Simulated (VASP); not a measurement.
# C: single point with PBE

Crystal: C.

```
CELL_PARAMETERS angstrom
2.13020 0.00000 0.00000
-1.06510 1.84481 0.00000
0.00000 0.00000 3.54148
ATOMIC_POSITIONS crystal
C 0.33333 0.66667 0.25000
C 0.66667 0.33333 0.75000
```

- Program: VASP 6.6.1
- Task: single point
- Functional: PBE
- Potentials or basis: VASP PAW PBE potentials, release 64 (C)
- Cutoff: 600 eV
- k mesh: 17 × 17 × 9
- Occupations: fermi-dirac, width 0.03 eV
- Spin: no spin polarisation
- Dipole correction: no
- Further INCAR settings: ALGO = Normal; EDIFF = 1e-06; NBANDS = 11

```yaml
Pressure: -0.1 GPa
Band_gap_on_the_k_mesh: zero (bands 4 and 5 overlap by 10.76 eV)
```

Levels at points of the mesh, in eV from the Fermi level:
| k point | band 2 | band 3 | band 4 | band 5 | band 6 | band 7 |
| --- | --- | --- | --- | --- | --- | --- |
| (0.00, 0.00, 0.00) | -9.85 | -9.10 | 6.84 | 6.84 | 8.21 | 8.53 |

Run time: 13 s on 1 thread of Intel Xeon 8481C, on a shared host, peak memory 0.14 GiB.
